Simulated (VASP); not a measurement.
# Ga48CuN48 (a cell with a defect) in VASP: notebook, part 3 of 3

VASP 6.6.1. Earlier steps stand in the parts before.

### Step 4. Single point, PBE

File INCAR:

```
SYSTEM = Ga48CuN48
  PREC = Accurate
  ENCUT = 520
  EDIFF = 1E-6
  ISMEAR = -1
  SIGMA = 0.01
  LREAL = Auto
  LASPH = .TRUE.
  NELM = 60
  ALGO = Normal
  ISIF = 2
  LWAVE = .FALSE.
  LCHARG = .FALSE.
  GGA = PE
  NELECT = 874.0
  NBANDS = 492
  LUSENCCL = .FALSE.
```

File KPOINTS:

```
Automatic mesh
0
Gamma
  1 1 1
  0.25 0.25 0.25
```

File POSCAR:

```
Ga48CuN48
1.0
    9.6558640400      5.5748157000      0.0000000000
   -9.6558640400      5.5748157000      0.0000000000
    0.0000000000      0.0000000000     10.4870679900
Ga N Cu
48 48 1
Direct
   -0.0001038281      0.1662194541      0.2503458548
    0.1662138255      0.0002885398      0.2503672144
    0.3309658762      0.3335050586      0.2521915565
    0.0016064008      0.3334348096      0.4978847286
    0.1663454879      0.1663476628      0.5002992262
    0.3316615814     -0.0015387398      0.4979031322
    0.0006858084      0.1660294787      0.7499674845
    0.1652485897     -0.0004939055      0.7499763525
    0.3326330192      0.3335052353      0.7494482736
    0.0039995380      0.3334265046      1.0013212473
    0.1650283998      0.1655735607      1.0004804975
    0.3292045485     -0.0039930801      1.0013489957
    0.0024337472      0.6692365288      0.2522114859
    0.1671675739      0.5007639239      0.2503417545
    0.3334901853      0.8330195883      0.2503644491
   -0.0001641675      0.8337339660      0.5003024682
    0.1669304920      0.6666355396      0.5003010379
    0.3334341146      0.5005398229      0.5002874974
    0.0007687087      0.6675689011      0.7494727800
    0.1681447580      0.5009548501      0.7499684380
    0.3327060646      0.8320495703      0.7499717755
    0.0003765976      0.8350709312      1.0004946101
    0.1682697427      0.6671826293      1.0004926077
    0.3328960451      0.5013182591      1.0004538933
    0.4987213121      0.1655311402      0.2510125807
    0.6666928130     -0.0022374840      0.2521959429
    0.8346528281      0.3334865958      0.2510072408
    0.4992663718      0.3334312903      0.4979805609
    0.6666293683      0.1660665000      0.4979852333
    0.8337330198      0.0002292581      0.5002947444
    0.4933051801      0.1601128333      0.7421000805
    0.6666937553     -0.0005689540      0.7494513250
    0.8400534886      0.3334816293      0.7420730949
    0.4887316128      0.3334017538      1.0086016425
    0.6665992992      0.1555351438      1.0086090803
    0.8345125082     -0.0003080699      1.0004645731
    0.4994158043      0.6666973643      0.2503355564
    0.6666851599      0.5014635916      0.2509983727
    0.8339546920      0.8339648412      0.2503467130
    0.4995418411      0.8331407802      0.5002967469
    0.6666249184      0.6684041481      0.4978742395
    0.8339869893      0.5007991993      0.4979636830
    0.4992293713      0.6674818439      0.7499589025
    0.6666872581      0.5068528824      0.7420581241
    0.8341465319      0.8349346540      0.7499633842
    0.4987635974      0.8318251429      1.0004749669
    0.6666182843      0.6707954351      1.0013127606
    0.8446003439      0.5114052008      1.0086663889
    0.0001073656      0.1663279123      0.4380935648
    0.1661260895      0.0000872976      0.4381103474
    0.3323654793      0.3334920486      0.4391011868
    0.0005576302      0.3334074908      0.1888029144
    0.1664804976      0.1666596634      0.1882912366
    0.3326473343     -0.0005466695      0.1888353353
   -0.0001069676      0.1662638506      0.9380870811
    0.1662639429      0.0003148374      0.9381076779
    0.3297810931      0.3334976947      0.9379664563
    0.0038623319      0.3334081899      0.6862181123
    0.1668385996      0.1663433565      0.6884376078
    0.3293618381     -0.0038334085      0.6862168727
    0.0010062246      0.6678101454      0.4391218789
    0.1672514409      0.5006588902      0.4380853642
    0.3332863042      0.8329291099      0.4381066285
    0.0000119320      0.8335600191      0.1883049678
    0.1667564507      0.6668149623      0.1883020118
    0.3332158194      0.5001600714      0.1882674931
    0.0036494713      0.6704544277      0.9380181390
    0.1670830066      0.5007374560      0.9380876532
    0.3335083616      0.8330737014      0.9381036730
   -0.0006606826      0.8332092815      0.6884422802
    0.1664065019      0.6661367156      0.6884421849
    0.3338912151      0.5004834531      0.6884261651
    0.4994261964      0.1662250466      0.4387748801
    0.6666994386     -0.0008295337      0.4391053824
    0.8339555158      0.3334898941      0.4387797432
    0.4988080361      0.3334124802      0.1923453726
    0.6666046395      0.1656095986      0.1923539546
    0.8333625080      0.0000248630      0.1882789357
    0.4948996282      0.1616958894      0.9401301688
    0.6667004921     -0.0034148879      0.9379731312
    0.8384821044      0.3335254294      0.9401149119
    0.4987090730      0.3333830086      0.6866329089
    0.6665795730      0.1655055128      0.6866338625
    0.8336835300      0.0006983133      0.6884340797
    0.4995239101      0.6669094484      0.4380815500
    0.6666870945      0.5007584947      0.4387636282
    0.8338607408      0.8340623799      0.4380917530
    0.4998605995      0.8332914543      0.1882853245
    0.6666104888      0.6673733413      0.1887974791
    0.8344328995      0.5012347531      0.1923816077
    0.4994598555      0.6667037183      0.9380798341
    0.6667214808      0.5052756491      0.9401002272
    0.8339378496      0.8338867926      0.9380853647
    0.4995448420      0.8336479307      0.6884336029
    0.6666095277      0.6706603304      0.6862075279
    0.8345162051      0.5013136054      0.6866316693
    0.6667489022      0.3335490987     -0.1180055284
```

Potentials or basis: VASP PAW PBE potentials, release 64 (Ga_d, N, Cu).

Run with:

```sh
> cat potpaw_PBE.64/Ga_d/POTCAR potpaw_PBE.64/N/POTCAR potpaw_PBE.64/Cu/POTCAR > POTCAR
> mpirun -np 1 vasp_std > vasp.out
```

OUTCAR:

```text
SYSTEM = Ga48CuN48
   PREC = Accurate
   ENCUT = 520
   EDIFF = 1E-6
   ISMEAR = -1
   LREAL = Auto
   LASPH = .TRUE.
   NELM = 60
   ISIF = 2
   GGA = PE
   NELECT = 874.0

 ion  position               nearest neighbor table
   1  1.000  0.166  0.250-  53 1.97  78 1.97  49 1.97  52 1.97
   2  0.166  0.000  0.250-  53 1.96  64 1.97  50 1.97  54 1.97
   3  0.331  0.334  0.252-  51 1.96  66 1.96  53 1.97  76 1.97
   4  0.002  0.333  0.498-  49 1.96  62 1.96  75 1.97  58 1.98
   5  0.166  0.166  0.500-  50 1.96  49 1.96  51 1.97  59 1.97
   6  0.332  0.998  0.498-  63 1.96  50 1.96  73 1.97  60 1.98
[... 75 lines left out ...]
  82  0.499  0.333  0.687-   9 1.97  28 1.98  31 1.99  44 1.99
  83  0.667  0.166  0.687-  32 1.97  29 1.98  31 1.99  33 1.99
  84  0.834  0.001  0.688-  45 1.96   7 1.96  32 1.96  30 1.97
  85  0.500  0.667  0.438-  41 1.96  40 1.96  18 1.96  37 1.97
  86  0.667  0.501  0.439-  42 1.97  28 1.97  38 1.97  41 1.97
  87  0.834  0.834  0.438-  41 1.96  16 1.96  30 1.96  39 1.97
  88  0.500  0.833  0.188-  15 1.96  26 1.96  37 1.97  46 1.97
  89  0.667  0.667  0.189-  38 1.96  47 1.97  37 1.97  39 1.97
  90  0.834  0.501  0.192-  48 1.93  27 1.97  38 1.97  13 1.98
  91  0.499  0.667  0.938-  47 1.96  46 1.96  24 1.96  43 1.97
  92  0.667  0.505  0.940-  47 1.95  97 2.01  44 2.08  48 2.08  34 2.08
  93  0.834  0.834  0.938-  36 1.96  47 1.96  22 1.96  45 1.97
  94  0.500  0.834  0.688-  43 1.96  21 1.96  32 1.96  40 1.97
  95  0.667  0.671  0.686-  44 1.92  43 1.97  45 1.97  41 1.98
  96  0.835  0.501  0.687-  19 1.97  42 1.98  44 1.99  33 1.99
  97  0.667  0.334  0.882-  92 2.01  81 2.01  79 2.01  48 2.39  34 2.39  35 2.39  33 2.43  44 2.43
                            31 2.43

  LATTYP: Found a hexagonal cell.
 ALAT       =    11.1496314041
 C/A-ratio  =     0.9405753078

  Lattice vectors:

 A1 = (   9.6558640400,   5.5748157000,   0.0000000000)
 A2 = (  -9.6558640400,   5.5748157000,   0.0000000000)
 A3 = (   0.0000000000,   0.0000000000,  10.4870679900)

Analysis of symmetry for initial positions (statically):
=====================================================================
 Subroutine PRICEL returns:
 Original cell was already a primitive cell.

[... 319 lines left out ...]
   AEXX    =    0.0000 exact exchange contribution
   IVDW    =     0    specifies the selected vdW correction
   LEPSILON=     F    determine dielectric tensor
   LRPA    =     F    only Hartree local field effects (RPA)
 non-spin polarized calculation
  energy-cutoff  :      520.00
  volume of cell :     1129.03
 maximum number of plane-waves:     30402
 NGX is ok and might be reduce to    84
   NGX = 41   NGY = 41   NGZ = 39

 number of electron     873.9999771 magnetization

 Free energy of the ion-electron system (eV)
  ---------------------------------------------------
  ext. energy  EPLUGINS =         0.00000000
  ---------------------------------------------------
  free energy    TOTEN  =      -590.23005479 eV

  energy without entropy =     -590.23005479  energy(sigma->0) =     -590.23005479

 E-fermi :   5.4354     XC(G=0): -11.5712

 val. band max:        5.1881125636   @ k =   0.5000   0.2500   0.2500
 cond. band min:       8.0398080737   @ k =   0.5000  -0.2500   0.2500
 fundamental gap:      2.8516955101
 Fermi energy:         5.4353659986

 k-point     1 :       0.2500    0.2500    0.2500
  band No.  band energies     occupation
      1     -10.4896      2.00000
      2     -10.3402      2.00000
      3     -10.3181      2.00000
      4     -10.2194      2.00000
      5     -10.1126      2.00000
      6     -10.0913      2.00000
[... 2701 lines left out ...]
    448       9.6948      0.00000
    449       9.7075      0.00000
 [bands above 449 left out]

------------------------ aborting loop because EDIFF is reached ----------------------------------------

  FORCE on cell =-STRESS in cart. coord.  units (eV):
  Direction    XX          YY          ZZ          XY          YZ          ZX
  --------------------------------------------------------------------------------------
  -------------------------------------------------------------------------------------
  Total        2.8648141      2.2903977      2.8592010     -0.0000527     -0.0265042      0.0025830
  in kB        4.0653813      3.2502423      4.0574160     -0.0000749     -0.0376113      0.0036654
  external PRESSURE =       3.7910132 kB  Pullay stress =       0.0000000 kB

 VOLUME and BASIS-vectors are now :
 -----------------------------------------------------------------------------
  energy-cutoff  :      520.00
  volume of cell :     1129.03
      direct lattice vectors                 reciprocal lattice vectors
     9.655864040  5.574815700  0.000000000     0.051782005  0.089689064 -0.000000000
    -9.655864040  5.574815700  0.000000000    -0.051782005  0.089689064  0.000000000
     0.000000000  0.000000000 10.487067990     0.000000000 -0.000000000  0.095355537

 POSITION                                       TOTAL-FORCE (eV/Angst)
 -----------------------------------------------------------------------------------
      8.04987      6.50088      2.62539        -0.004536     -0.007012      0.000753
      1.60215      0.92822      2.62562         0.002688     -0.004911      0.000690
     -0.02452      3.70430      2.64475         0.003060     -0.010367      0.003767
     -3.20409      1.86779      5.22135         0.001741      0.007811      0.000227
     -0.00002      1.85470      5.24667        -0.000220      0.005319      0.000207
     -6.43853      7.41519      5.22154        -0.000450      0.004476     -0.001471
[... 89 lines left out ...]
      3.21736      7.44701      7.20075        -0.000185     -0.001630      0.009303
      3.21733      5.57648      9.24954         0.000147     -0.004507     -0.018178
 -----------------------------------------------------------------------------------
    total drift:                                0.001442     -0.005498     -0.036629

  FREE ENERGIE OF THE ION-ELECTRON SYSTEM (eV)
  ---------------------------------------------------
  free  energy   TOTEN  =      -590.2300547941 eV

  energy  without entropy=     -590.2300547941  energy(sigma->0) =     -590.23005479
```

Run time: 11 min. Hardware: 1 × NVIDIA H100 80GB with 1 thread of AMD EPYC 7R13 (Zen 3), shared host; peak memory 3.2 GiB.

What came out:

- Free energy: -590.2301 eV
- Largest force: 0.050 eV/Å

Forces in eV/Å, atoms in the order of the input:
```
Ga  -0.005 -0.007  0.001
Ga   0.003 -0.005  0.001
Ga   0.003 -0.010  0.004
Ga   0.002  0.008  0.000
Ga   0.000  0.005  0.000
Ga   0.000  0.004 -0.001
Ga  -0.003 -0.006 -0.002
Ga   0.004 -0.009 -0.001
Ga   0.000 -0.012  0.002
Ga   0.001  0.008  0.002
Ga   0.003  0.009 -0.003
Ga  -0.001  0.011  0.002
Ga   0.000 -0.011  0.006
Ga  -0.003 -0.015  0.000
Ga  -0.005 -0.006  0.001
Ga   0.000  0.008  0.001
Ga  -0.001  0.008  0.000
Ga  -0.001  0.005  0.000
Ga   0.000 -0.009  0.002
Ga  -0.001 -0.015 -0.001
Ga  -0.005 -0.009 -0.001
Ga   0.002  0.004 -0.003
Ga  -0.002  0.003 -0.003
Ga   0.002  0.006 -0.003
Ga   0.002 -0.006 -0.005
Ga  -0.001 -0.008  0.004
Ga  -0.004 -0.013 -0.004
Ga   0.001  0.006 -0.003
Ga   0.000  0.007 -0.003
Ga   0.001  0.007  0.000
Ga   0.001 -0.047 -0.018
Ga   0.002 -0.011  0.002
Ga   0.030  0.010 -0.018
Ga  -0.022 -0.008  0.020
Ga   0.023 -0.008  0.020
Ga  -0.003  0.006 -0.004
Ga   0.004 -0.007  0.000
Ga   0.006 -0.013 -0.004
Ga   0.001 -0.013  0.001
Ga   0.000  0.007  0.000
Ga  -0.002  0.010  0.001
Ga   0.002  0.007  0.000
Ga   0.002 -0.005 -0.002
Ga  -0.029  0.010 -0.018
Ga   0.000 -0.013 -0.001
Ga  -0.003  0.011 -0.003
Ga   0.000  0.010  0.001
Ga   0.000  0.030  0.014
N    0.000 -0.008 -0.002
N   -0.001 -0.008 -0.003
N    0.003 -0.003  0.000
N    0.004  0.013  0.002
N   -0.003  0.012  0.001
N    0.000  0.007 -0.001
N   -0.005 -0.013  0.000
N    0.000 -0.001 -0.002
N    0.000 -0.006  0.002
N   -0.003  0.009  0.007
N    0.000  0.010  0.003
N    0.000  0.014  0.010
N    0.000 -0.010 -0.001
N    0.002 -0.006 -0.001
N    0.002 -0.008 -0.002
N   -0.001  0.009  0.001
N    0.000  0.010  0.001
N    0.000  0.011  0.002
N    0.000 -0.010 -0.001
N    0.001 -0.008  0.001
N    0.002 -0.002 -0.002
N   -0.001  0.008  0.003
N    0.001  0.008  0.003
N    0.001  0.013  0.003
N   -0.001 -0.006 -0.004
N   -0.004 -0.006  0.000
N   -0.002 -0.009 -0.005
N   -0.004  0.009  0.002
N    0.003  0.009  0.001
N    0.000  0.009  0.001
N   -0.001 -0.031 -0.009
N   -0.001 -0.007  0.002
N    0.022  0.007 -0.008
N    0.007  0.018  0.009
N   -0.008  0.018  0.010
N    0.000  0.012  0.003
N    0.001 -0.008 -0.002
N    0.001 -0.009 -0.004
N   -0.001 -0.008 -0.002
N    0.003  0.010  0.001
N   -0.003  0.011  0.001
N   -0.001  0.012  0.002
N    0.007 -0.013  0.000
N   -0.024  0.008 -0.007
N   -0.001 -0.010  0.001
N    0.002  0.008  0.003
N    0.002  0.008  0.007
N    0.000 -0.002  0.009
Cu   0.000 -0.005 -0.018
```

Caveat: the cell carries a net charge on a neutralising background, which shifts energy and pressure; the cell is charged against a uniform background, so pressure and absolute levels hang on convention.
